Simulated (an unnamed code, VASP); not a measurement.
**MgO in VASP and in the unnamed code**

```
CELL_PARAMETERS angstrom
-3.52132 0.00000 0.00000
-1.76066 -3.04955 0.00000
-2.78771 -2.28716 12.71815
ATOMIC_POSITIONS crystal
Mg 0.63194 0.60415 0.08335
Mg 0.49305 0.35415 0.41668
Mg 0.35416 0.10415 0.75002
Mg 0.95138 0.64582 0.91668
Mg 0.22916 0.14582 0.25002
Mg 0.09027 0.89582 0.58335
O 0.28472 0.97915 0.91668
O 0.56249 0.47915 0.25002
O 0.42360 0.22915 0.58335
O 0.29860 0.27082 0.08335
O 0.15972 0.02082 0.41668
O 0.02083 0.77082 0.75002
```

Alike in both runs: task single point; functional PBE; k mesh 7 × 7 × 2; occupations gaussian, width 0.05 eV; no spin polarisation.

```csv
,VASP,unnamed code
version,VASP 6.6.1,unnamed code
potentials or method,"VASP PAW PBE potentials, release 64 (Mg, O)","scalar-relativistic, plane waves, PAW"
plane-wave cutoff (eV),520,520
valence electrons in the cell,48,96
```

```tsv
	VASP	unnamed code	unnamed code less VASP
gap on the k mesh at the Fermi level (eV)	2.76	2.79	+0.030
least direct gap on the mesh (eV)	2.76	2.79	+0.030
pressure (GPa)	-0.1	0.4	+0.50
traceless stress, the component that is largest in VASP (GPa)	7.25	7.19	-0.061
rms of the force components (eV/Å)	0.816	0.797	-0.0193
```

Atom by atom the forces differ by 0.021 eV/Å (rms over components). With one functional, cell and mesh, what is left measures potentials, basis and numerics. VASP's potentials hold 48 valence electrons a cell and the unnamed code's 96, so a difference there can come from the potentials and not from the codes.

Time and hardware:

- unnamed code: 29 s of wall time on 2 threads of an Arm Neoverse N1, started by `dft run input.yaml --threads 2 --pin off --max-ram 4096MiB --backend cpu --events-out ev --progress --plain --runs-dir out`.

Each time is that of a single run on a shared host, so it is rough. A run may also have computed things that aren't shown. The unnamed code was a development build. These times show the scale of the cost.
